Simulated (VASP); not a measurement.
YRh, 2 atoms in the cell. The structure is cubic, space group Pm-3m (No. 221). Conventional cell: a = 3.407 Å, b = 3.407 Å, c = 3.407 Å, α = 90.00°, β = 90.00°, γ = 90.00°. Y (site symmetry m-3m) has 8 Rh at 2.95 Å and 6 Y at 3.41 Å within 3.9 Å. Within 3.9 Å of Rh (site symmetry m-3m) lie 8 Y at 2.95 Å and 6 Rh at 3.41 Å. 

| Item | Value |
| --- | --- |
| Program | VASP 6.6.1 |
| Task | relaxation of cell and atoms |
| Functional | r2SCAN |
| Potentials or basis | VASP PAW PBE potentials, release 64 (Y_sv, Rh_pv) |
| Cutoff | 600 eV |
| k mesh | 9 × 9 × 9 |
| Occupations | fermi-dirac, width 0.1 eV |
| Spin | no spin polarisation |
| Dipole correction | no |
| Further INCAR settings | ALGO = Normal; EDIFF = 1e-07; IBRION = 2; EDIFFG = -0.01; NSW = 80; ISIF = 3 |

Potentials or basis: VASP PAW PBE potentials, release 64 (Y_sv, Rh_pv).

Command:

```bash
$ cat potpaw_PBE.64/Y_sv/POTCAR potpaw_PBE.64/Rh_pv/POTCAR > POTCAR
$ cp INCAR.step1 INCAR
$ mpirun -np 1 vasp_std > vasp.out
$ cp INCAR.step2 INCAR
$ mpirun -np 1 vasp_std > vasp.out
```

Hardware: 1 thread of Intel Xeon 8481C (shared host).

Question: Estimate the wall time of this run.

Answer: Wall time 3 min on 1 thread of Intel Xeon 8481C (shared host), peak memory 0.22 GiB. Counts: k points 35, ion steps 3.
